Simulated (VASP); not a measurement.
A run of VASP 6.6.1 is set up as follows.

File INCAR:

```
PREC = Accurate
ENCUT = 400
EDIFF = 1E-6
ISMEAR = 1
SIGMA = 0.1
LREAL = F
LASPH = T
NELM = 120
ALGO = Normal
ISIF = 2
LWAVE = F
LCHARG = T
LDIPOL = T
IDIPOL = 3
DIPOL = 0.5 0.5 0.697
GGA = PE
LELF = T
LVHAR = T
LVACPOTAV = T
NBANDS = 26
GGA_COMPAT = F
NELMDL = -8
```

The input KPOINTS:

```
regular mesh
0
Gamma
  15 15 1
```

File POSCAR:

```
Ir
1.0
    2.7197522494      0.0000000000      0.0000000000
   -1.3598761247      2.3553745400      0.0000000000
    0.0000000000      0.0000000000     31.8506470194
Ir
4
Direct
    0.3333333333      0.6666666667      0.5915674394
    0.0000000000      1.0000000000      0.6630672463
    0.6666666667      0.3333333333      0.7327689085
    0.3333333333      0.6666666667      0.8016844622
```

Potentials or basis: VASP PAW PBE potentials, release 64 (Ir).

Run with:

```console
$ cat potpaw_PBE.64/Ir/POTCAR > POTCAR
$ mpirun -np 1 vasp_std > vasp.out
```

Problem. Estimate the largest force.

Solution. 0.673 eV/Å.

Problem. Estimate the band gap on the k mesh.

Solution. Zero (bands 18 and 19 overlap by 2.16 eV).

Forces on the atoms (eV/Å):
```
Ir   0.000  0.000  0.673
Ir   0.000  0.000 -0.536
Ir   0.000  0.000 -0.206
Ir   0.000  0.000  0.068
```

Caveat: spin-orbit coupling is left out, which moves the levels of the heavy elements.

Timing: the PBE single point behind this (4 atoms in its input) needed 5 min on one MPI rank of Intel Xeon 8481C. The host was shared with other jobs.
